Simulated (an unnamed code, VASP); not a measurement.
One calculation of ZnNi, two programs

```
Zn Ni
1.0
     2.63228    0.00000    0.00000
     0.00000    2.63228    0.00000
     0.00000    0.00000    3.19259
Zn Ni
1 1
Cartesian
  1.3161 1.3161 1.5963
  0.0000 0.0000 0.0000
```

Alike in both runs: functional LDA; k mesh 16 × 16 × 14; occupations fermi-dirac, width 0.15 eV; no spin polarisation.

The unnamed code relaxed the structure, and its values are those at the end. VASP's run is a single point on that final structure, the one shown.

|  | VASP | unnamed code |
| --- | --- | --- |
| version | VASP 6.6.1 | unnamed code |
| potentials or method | VASP PAW LDA potentials, release 64 (Zn, Ni_sv_GW) | scalar-relativistic, plane waves, PAW |
| plane-wave cutoff (eV) | 690 | 420 |
| valence electrons in the cell | 30 | 30 |

```csv
,VASP,unnamed code,unnamed code less VASP
gap on the k mesh at the Fermi level (eV),none,none,-
pressure (GPa),-0.2,0.0,+0.22
```

LDA's correlation is that of Perdew and Zunger in VASP and of Perdew and Wang (1992) in the unnamed code. A gap of «none» marks a metal or a gap that the smearing closes.

Cost of the runs:

- unnamed code: 50 s of wall time on 1 thread of an Arm Neoverse V2, started by `dft run input.yaml --threads 1 --pin off --max-ram 3072MiB --backend cpu --events-out ev --progress --plain --runs-dir out`.

Each run was timed once on a host shared with other jobs, which can slow it. The unnamed code's time covers its whole relaxation, of 6 steps. The unnamed code was a development build.
